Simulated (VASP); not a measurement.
# BN in VASP: single point with PBE+D3(BJ)

Aim: the single point of BN with PBE+D3(BJ).

Program: VASP 6.6.1. These are calculated values, not measurements. Logs are shortened: lines on timing, memory, paths and dates and some standing lists are left out, and cuts for length are marked.

## Step 1: The cell of the first run

The cell holds a slab with vacuum, 2 atoms: a = 2.630 Å, b = 2.630 Å, c = 20.310 Å, α = 90.00°, β = 90.00°, γ = 120.00°.

## Step 2: Single point, PBE+D3(BJ)

Input file INCAR:

```
PREC     = Accurate       # precision mode
ENCUT    = 520            # plane-wave cutoff, eV
EDIFF    = 1E-6           # SCF threshold, eV
ISMEAR   = 0              # smearing method
SIGMA    = 0.05           # smearing width, eV
LREAL    = False          # projectors in reciprocal space
LASPH    = True           # aspherical terms in the spheres
NELM     = 120            # most SCF steps
ALGO     = Normal         # electronic algorithm
ISIF     = 2              # what is computed and relaxed
LWAVE    = False          # write WAVECAR
LCHARG   = False          # write CHGCAR
LDIPOL   = True         
IDIPOL   = 3            
DIPOL    = 0.5 0.5 0.500
GGA      = PE             # functional
IVDW     = 12             # dispersion correction
NBANDS   = 11             # bands
GGA_COMPAT= False        
NELMDL   = -8
```

Input file KPOINTS:

```
Automatic mesh
0
Gamma
  15 15 1
```

Input file POSCAR:

```
BN
1.0
    2.6304372300      0.0000000000      0.0000000000
   -1.3152186100      2.2780254600      0.0000000000
    0.0000000000      0.0000000000     20.3100000184
B N
1 1
Direct
    0.3333333300      0.6666666700      0.5076317090
    0.6666666700      0.3333333300      0.4923682910
```

Potentials or basis: VASP PAW PBE potentials, release 64 (B, N).

Run with:

```sh
$ cat potpaw_PBE.64/B/POTCAR potpaw_PBE.64/N/POTCAR > POTCAR
$ mpirun -np 1 vasp_std > vasp.out
```

OUTCAR:

```text
PREC = Accurate
   ENCUT = 520
   EDIFF = 1E-6
   ISMEAR = 0
   LREAL = False
   LASPH = True
   NELM = 120
   ISIF = 2
   GGA = PE
   IVDW = 12
   NELMDL = -8
 IVDW          = 12

 ion  position               nearest neighbor table
   1  0.333  0.667  0.508-   2 1.55   2 1.55   2 1.55
   2  0.667  0.333  0.492-   1 1.55   1 1.55   1 1.55

  LATTYP: Found a hexagonal cell.
 ALAT       =     2.6304372300
 C/A-ratio  =     7.7211498479

  Lattice vectors:

 A1 = (   2.6304372300,   0.0000000000,   0.0000000000)
 A2 = (  -1.3152186100,   2.2780254600,   0.0000000000)
 A3 = (   0.0000000000,   0.0000000000,  20.3100000184)

Analysis of symmetry for initial positions (statically):
=====================================================================
 Subroutine PRICEL returns:
 Original cell was already a primitive cell.

 Routine SETGRP: Setting up the symmetry group for a
 hexagonal supercell.

 Subroutine GETGRP returns: Found  6 space group operations
 (whereof  6 operations were pure point group operations)
 out of a pool of 24 trial point group operations.

The static configuration has the point symmetry C_3v.

Analysis of symmetry for dynamics (positions and initial velocities):
=====================================================================
 Subroutine PRICEL returns:
 Original cell was already a primitive cell.

 Routine SETGRP: Setting up the symmetry group for a
 hexagonal supercell.

 Subroutine GETGRP returns: Found  6 space group operations
 (whereof  6 operations were pure point group operations)
 out of a pool of 24 trial point group operations.

The dynamic configuration has the point symmetry C_3v.

 Subroutine INISYM returns: Found  6 space group operations
 (whereof  6 operations are pure point group operations),
 and found     1 'primitive' translations

----------------------------------------------------------------------------------------

                                     Primitive cell

  volume of cell :     121.7016

  direct lattice vectors                    reciprocal lattice vectors
     2.630437230  0.000000000  0.000000000     0.380164936  0.219488327  0.000000000
    -1.315218610  2.278025460  0.000000000     0.000000000  0.438976657  0.000000000
     0.000000000  0.000000000 20.310000018     0.000000000  0.000000000  0.049236829

  length of vectors
     2.630437230  2.630437224 20.310000018     0.438976656  0.438976657  0.049236829

  position of ions in fractional coordinates (direct lattice)
     0.333333330  0.666666670  0.507631709
     0.666666670  0.333333330  0.492368291

  ion indices of the primitive-cell ions
   primitive index   ion index
                 1           1
                 2           2

----------------------------------------------------------------------------------------

 KPOINTS: Automatic mesh

Automatic generation of k-mesh.
 Grid dimensions read from file:
 generate k-points for:   15   15    1

 Generating k-lattice:

  Cartesian coordinates                     Fractional coordinates (reciprocal lattice)
     0.025344329  0.014632555  0.000000000     0.066666667 -0.000000000  0.000000000
     0.000000000  0.029265110  0.000000000     0.000000000  0.066666667  0.000000000
     0.000000000  0.000000000  0.049236829     0.000000000  0.000000000  1.000000000

  Length of vectors
     0.029265110  0.029265110  0.049236829

  Shift w.r.t. Gamma in fractional coordinates (k-lattice)
     0.000000000  0.000000000  0.000000000

 Subroutine IBZKPT returns following result:
 ===========================================

 Found     27 irreducible k-points:

 Following reciprocal coordinates:
            Coordinates               Weight
  0.000000  0.000000  0.000000      1.000000
  0.066667 -0.000000  0.000000      6.000000
  0.133333  0.000000  0.000000      6.000000
  0.200000  0.000000  0.000000      6.000000
  0.266667  0.000000  0.000000      6.000000
  0.333333  0.000000  0.000000      6.000000
[... 16 lines left out ...]
  0.333333  0.200000  0.000000     12.000000
  0.400000  0.200000  0.000000      6.000000
 [... further k-points ...]
   k-points           NKPTS =     27   k-points in BZ     NKDIM =     27   number of bands    NBANDS=     11
   number of dos      NEDOS =    301   number of ions     NIONS =      2
   total plane-waves  NPLWV =  64000
   dimension x,y,z NGX =    20 NGY =   20 NGZ =  160
   dimension x,y,z NGXF=    40 NGYF=   40 NGZF=  320
   ions per type =               1   1
   NGX,Y,Z   is equivalent  to a cutoff of  12.64, 12.64, 13.10 a.u.
   NGXF,Y,Z  is equivalent  to a cutoff of  25.28, 25.28, 26.19 a.u.
 SYSTEM =  unknown system
   PREC   = accura    normal or accurate (medium, high low for compatibility)
   ISTART =      0    job   : 0-new  1-cont  2-samecut
   ICHARG =      2    charge: 1-file 2-atom 10-const
   ISPIN  =      1    spin polarized calculation?
   LNONCOLLINEAR =      F non collinear calculations
   LSORBIT =      F    spin-orbit coupling
   LASPH  =      T    aspherical Exc in radial PAW
   ENCUT  =  520.0 eV  38.22 Ry    6.18 a.u.   4.89  4.89 37.76*2*pi/ulx,y,z
   NELM   =    120;   NELMIN=  2; NELMDL= -8     # of ELM steps
   EDIFF  = 0.1E-05   stopping-criterion for ELM
   LREAL  =      F    real-space projection
   EDIFFG = 0.1E-04   stopping-criterion for IOM
   NSW    =      0    number of steps for IOM
   IBRION =     -1    ionic relax: 0-MD 1-quasi-New 2-CG
   NFREE  =      0    steps in history (QN), initial steepest desc. (CG)
   ISIF   =      2    stress and relaxation
   ISYM   =      2    0-nonsym 1-usesym 2-fastsym
   POTIM  = 0.5000    time-step for ionic-motion
   TEBEG  =    0.0;   TEEND  =   0.0 temperature during run
   PSTRESS=    0.0 pullay stress
   NELECT =       8.0000    total number of electrons
   NUPDOWN=      -1.0000    fix difference up-down
   EMIN   =  10.00;   EMAX   =-10.00  energy-range for DOS
   EFERMI =   0.00;   METHOD = LEGACY
   ISMEAR =     0;   SIGMA  =   0.05  broadening in eV -4-tet -1-fermi 0-gaus
   EFERMI_NEDOS =   21; number of points for ismear=-14 and -15
   IALGO  =     38    algorithm
   IMIX   =      4    mixing-type and parameters
     AMIX     =   0.40;   BMIX     =  1.00
     AMIX_MAG =   1.60;   BMIX_MAG =  1.00
  volume/ion in A,a.u.               =      60.85       410.64
  Fermi-wavevector in a.u.,A,eV,Ry     =   0.660703  1.248547  5.939323  0.436528
  Thomas-Fermi vector in A             =   1.733233
   LORBIT       =      0    0 simple, 1 ext, 2 COOP (PROOUT), +10 PAW based schemes
   GGA     = PE    functional components
   LHFCALC =     F    Hartree Fock is set to
   AEXX    =    0.0000 exact exchange contribution
   IVDW    =    12    specifies the selected vdW correction
   LEPSILON=     F    determine dielectric tensor
   LRPA    =     F    only Hartree local field effects (RPA)
 non-spin polarized calculation
 Gauss-broadening in eV      SIGMA  =   0.05
  energy-cutoff  :      520.00
  volume of cell :      121.70
 maximum number of plane-waves:      3333
 NGX is ok and might be reduce to    20
   NGX =  9   NGY =  9   NGZ = 75

 dipolmoment           0.000000      0.000000      0.000000 electrons x Angstroem

 number of electron       7.9999999 magnetization

 dipolmoment           0.000000      0.000000     -0.066453 electrons x Angstroem

 Free energy of the ion-electron system (eV)
  ---------------------------------------------------
  ext. energy  EPLUGINS =         0.00000000
  ---------------------------------------------------
  free energy    TOTEN  =       -16.67363128 eV

  energy without entropy =      -16.67363128  energy(sigma->0) =      -16.67363128

 E-fermi :  -4.6389     XC(G=0):  -2.0905

 val. band max:       -4.8631184713   @ k =   0.3333   0.3333   0.0000
 cond. band min:      -1.1154368171   @ k =   0.0000   0.0000   0.0000
 fundamental gap:      3.7476816542
 Fermi energy:        -4.6389232329

 k-point     1 :       0.0000    0.0000    0.0000
  band No.  band energies     occupation
      1     -21.3867      2.00000
      2      -9.2618      2.00000
      3      -5.6931      2.00000
      4      -5.6931      2.00000
      5      -1.1154      0.00000
      6       0.5662      0.00000
      7       1.3961      0.00000
      8       2.2335      0.00000
      9       2.6557      0.00000
     10       3.8842      0.00000
     11       4.5654      0.00000

 k-point     2 :       0.0667   -0.0000    0.0000
  band No.  band energies     occupation
      1     -21.3088      2.00000
      2      -9.1628      2.00000
      3      -6.0609      2.00000
      4      -5.8363      2.00000
      5      -0.9966      0.00000
      6       0.6929      0.00000
      7       1.5243      0.00000
      8       2.3484      0.00000
      9       2.7827      0.00000
     10       3.9799      0.00000
     11       4.6902      0.00000

 k-point     3 :       0.1333    0.0000    0.0000
  band No.  band energies     occupation
      1     -21.0781      2.00000
      2      -8.8700      2.00000
      3      -7.0161      2.00000
      4      -6.2116      2.00000
      5      -0.6782      0.00000
      6       1.0648      0.00000
      7       1.8987      0.00000
      8       2.6813      0.00000
      9       3.1527      0.00000
     10       4.2208      0.00000
     11       4.9403      0.00000
[... 267 lines left out ...]
 k-point    23 :       0.3333    0.2000    0.0000
  band No.  band energies     occupation
      1     -18.5621      2.00000
      2     -12.0307      2.00000
      3      -9.7810      2.00000
      4      -5.4499      2.00000
      5      -0.7359      0.00000
      6       5.2397      0.00000
      7       6.4061      0.00000
      8       7.0462      0.00000
      9       7.5955      0.00000
     10       8.0733      0.00000
     11       8.8138      0.00000

 k-point    24 :       0.4000    0.2000    0.0000
  band No.  band energies     occupation
      1     -18.3895      2.00000
      2     -12.2794      2.00000
      3      -9.9059      2.00000
      4      -5.1767      2.00000
      5      -0.9754      0.00000
      6       5.4476      0.00000
      7       7.1125      0.00000
      8       7.8383      0.00000
      9       8.3402      0.00000
     10       8.7844      0.00000
     11       8.8932      0.00000

 [... further k-points ...]

------------------------ aborting loop because EDIFF is reached ----------------------------------------

 vacuum level on the upper side and lower side of the slab       (xc-potential included)        -1.207         0.741

 Edisp (eV)   -0.13962

 E8    (eV) :    -0.0449

  FORCE on cell =-STRESS in cart. coord.  units (eV):
  Direction    XX          YY          ZZ          XY          YZ          ZX
  --------------------------------------------------------------------------------------
  -------------------------------------------------------------------------------------
  Total      -4.85367    -4.85367    -1.38673    -0.00000     0.00000     0.00000
  in kB     -63.89758   -63.89758   -18.25608    -0.00000     0.00000     0.00000
  external pressure =      -48.68 kB  Pullay stress =        0.00 kB

 VOLUME and BASIS-vectors are now :
 -----------------------------------------------------------------------------
  energy-cutoff  :      520.00
  volume of cell :      121.70
      direct lattice vectors                 reciprocal lattice vectors
     2.630437230  0.000000000  0.000000000     0.380164936  0.219488327  0.000000000
    -1.315218610  2.278025460  0.000000000     0.000000000  0.438976657  0.000000000
     0.000000000  0.000000000 20.310000018     0.000000000  0.000000000  0.049236829

 POSITION                                       TOTAL-FORCE (eV/Angst)
 -----------------------------------------------------------------------------------
     -0.00000      1.51868     10.31000        -0.000000      0.000000     -4.431294
      1.31522      0.75934     10.00000         0.000000     -0.000000      4.431294
 -----------------------------------------------------------------------------------
    total drift:                               -0.000008      0.000005      0.000125

  FREE ENERGIE OF THE ION-ELECTRON SYSTEM (eV)
  ---------------------------------------------------
  free  energy   TOTEN  =       -16.8132482226 eV

  energy  without entropy=      -16.8132482226  energy(sigma->0) =      -16.81324822

 vacuum level on the upper side and lower side of the slab         0.133         2.119
```

It took 50 s on 1 thread of Intel Xeon Platinum 8259CL at 2.50GHz (Skylake/Cascade Lake), shared host; peak memory 0.25 GiB.

Results:

- Free energy: -16.8132 eV
- Largest force: 4.431 eV/Å
- Band gap on the k mesh: 3.75 eV, indirect (least direct gap 3.82 eV)
- Dispersion energy per atom: -0.070 eV

Forces on the atoms (eV/Å):
```
B    0.000  0.000 -4.431
N    0.000  0.000  4.431
```
